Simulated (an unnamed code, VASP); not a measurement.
This is a calculation of ZnSiP2 for VASP 6.6.1.

The input INCAR:

```
SYSTEM = ZnSiP2
ALGO = Normal
EDIFF = 1E-7
EDIFFG = -0.01
ENCUT = 450
GGA = PE
GGA_COMPAT = .FALSE.
IBRION = 2
ISIF = 2
ISMEAR = -1
LASPH = .TRUE.
LCHARG = .FALSE.
LREAL = .FALSE.
LWAVE = .FALSE.
NELM = 120
NELMIN = 4
NSW = 60
PREC = Accurate
SIGMA = 0.05
```

KPOINTS

```
k-points
0
G
  5 5 5
  0 0 0
```

Contents of POSCAR:

```
ZnSiP2
1.0
   -2.6867032364      2.6867032364      5.2300306318
    2.6867032364     -2.6867032364      5.2300306318
    2.6867032364      2.6867032364     -5.2300306318
Zn P Si
2 4 2
Direct
    0.7500000000      0.2500000000      0.5000000000
    0.0000000000      0.0000000000      0.0000000000
    0.1423012000      0.6250000000      0.0173012000
    0.6076988000      0.1250000000      0.9826988000
    0.8750000000      0.8576988000      0.4826988000
    0.3750000000      0.3923012000      0.5173012000
    0.2500000000      0.7500000000      0.5000000000
    0.5000000000      0.5000000000      0.0000000000
```

Potentials or basis: VASP PAW PBE potentials, release 64 (Zn, P, Si).

Command:

```bash
$ cat potpaw_PBE.64/Zn/POTCAR potpaw_PBE.64/P/POTCAR potpaw_PBE.64/Si/POTCAR > POTCAR
$ mpirun -np 1 vasp_std > vasp.out
```

Translate it to the unnamed code. Potentials there: unnamed-code PAW.

As run (the cutoff follows the program's own potentials):

File input.yaml:

```yaml
crystal:
  lattice:
    - [-2.6867032364, 2.6867032364, 5.2300306318]
    - [2.6867032364, -2.6867032364, 5.2300306318]
    - [2.6867032364, 2.6867032364, -5.2300306318]
  atoms:
    - { symbol: Zn, position: [0.75, 0.25, 0.5] }
    - { symbol: Zn, position: [0.0, 0.0, 0.0] }
    - { symbol: P, position: [0.1423012, 0.625, 0.0173012] }
    - { symbol: P, position: [0.6076988, 0.125, 0.9826988] }
    - { symbol: P, position: [0.875, 0.8576988, 0.4826988] }
    - { symbol: P, position: [0.375, 0.3923012, 0.5173012] }
    - { symbol: Si, position: [0.25, 0.75, 0.5] }
    - { symbol: Si, position: [0.5, 0.5, 0.0] }
hamiltonian:
  xc: pbe
  pseudopotentials: { kind: paw }
kpoints:
  mp_grid: { grid: [5, 5, 5] }
scf:
  occupations: { method: fermi_dirac, width: 0.05 }
output:
  forces: true
  stress: true
  eigenvalues: true
relax:
  f_tol: 0.01
  max_steps: 40
```

Potentials or basis: unnamed-code PAW.

Run with:

```sh
$ dft run input.yaml --threads 4 --pin off --max-ram 11264MiB --backend cpu --events-out ev --progress --plain --runs-dir out
```

Both were run:

|  | VASP | unnamed code | unnamed code less VASP |
| --- | --- | --- | --- |
| gap on the k mesh at the Fermi level, each at its own relaxed structure (eV) | 1.31 | 1.30 | -0.009 |

Noted on the unnamed code's run: odd divisions of the mesh miss points on the zone boundary, where band edges often lie, so the gap on the mesh can be too wide.

The unnamed code was a development build.
